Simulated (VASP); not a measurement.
Write the native input for VASP 6.6.1 that does the following.

```
Task                   : single point
Functional             : r2SCAN
Potentials or basis    : VASP PAW PBE potentials, release 64 (Ti_sv, O)
Cutoff                 : 520 eV
k mesh                 : 6 × 6 × 4
Occupations            : gaussian, width 0.02 eV
Spin                   : no spin polarisation
Dipole correction      : no
Further INCAR settings : ALGO = Normal; EDIFF = 1e-07; NBANDS = 60
```

The system is TiO2.

```
Ti O
1.0
     3.77771    0.00000    0.00000
     0.00000    3.77771    0.00000
     0.00000    0.00000    9.48819
Ti O
4 8
Direct
  0.00000 0.50000 0.75000
  0.50000 0.50000 0.00000
  0.50000 0.00000 0.25000
  0.00000 0.00000 0.50000
  0.00000 0.50000 0.95848
  0.50000 0.50000 0.79152
  0.50000 0.00000 0.04152
  0.00000 0.00000 0.70848
  0.50000 0.00000 0.45848
  0.00000 0.00000 0.29152
  0.00000 0.50000 0.54152
  0.50000 0.50000 0.20848
```

This cell differs from its parent crystal: strain along c alone, the other axes held: -1.0 %, then relaxed in part.

These files were run (other wordings do the same):

POSCAR

```
TiO2
1.0
    3.7777089757      0.0000000000      0.0000000000
    0.0000000000      3.7777089757      0.0000000000
    0.0000000000      0.0000000000      9.4881854050
Ti O
4 8
Direct
    0.0000000000      0.5000000000      0.7500000000
    0.5000000000      0.5000000000      0.0000000000
    0.5000000000      0.0000000000      0.2500000000
    0.0000000000      0.0000000000      0.5000000000
    0.0000000000      0.5000000000      0.9584836450
    0.5000000000      0.5000000000      0.7915163550
    0.5000000000      0.0000000000      0.0415163550
    0.0000000000      0.0000000000      0.7084836450
    0.5000000000      0.0000000000      0.4584836450
    0.0000000000      0.0000000000      0.2915163550
    0.0000000000      0.5000000000      0.5415163550
    0.5000000000      0.5000000000      0.2084836450
```

INCAR.step1

```
PREC = Accurate
ENCUT = 520
ISMEAR = 0
SIGMA = 0.02
LREAL = False
LASPH = True
NELM = 80
NBANDS = 60
GGA = PE
ALGO = Normal
EDIFF = 1E-4
LWAVE = True
LCHARG = False
```

INCAR.step2

```
PREC = Accurate
ENCUT = 520
EDIFF = 1E-7
ISMEAR = 0
SIGMA = 0.02
LREAL = False
LASPH = True
NELM = 80
ALGO = Normal
ISIF = 2
LWAVE = False
LCHARG = False
METAGGA = R2SCAN
LMIXTAU = True
NBANDS = 60
ISTART = 1
```

KPOINTS

```
Automatic mesh
0
Gamma
  6 6 4
```

Potentials or basis: VASP PAW PBE potentials, release 64 (Ti_sv, O).

Run with:

```console
$ cat potpaw_PBE.64/Ti_sv/POTCAR potpaw_PBE.64/O/POTCAR > POTCAR
$ cp INCAR.step1 INCAR
$ mpirun -np 1 vasp_std > vasp.out
$ cp INCAR.step2 INCAR
$ mpirun -np 1 vasp_std > vasp.out
```

Results of the run:

```
Pressure               : 3.0 GPa
Largest force          : 0.037 eV/Å
Band gap on the k mesh : 2.57 eV
```

Caveat: the cell differs from its parent crystal (strain along c alone, the other axes held: -1.0 %, then relaxed in part); the PAW data sets were made with another functional, which shifts forces and pressure a little.

Wall time 38 min on 1 thread of Oxide Virtual Turin-like Processor, on a shared host, peak memory 0.32 GiB.
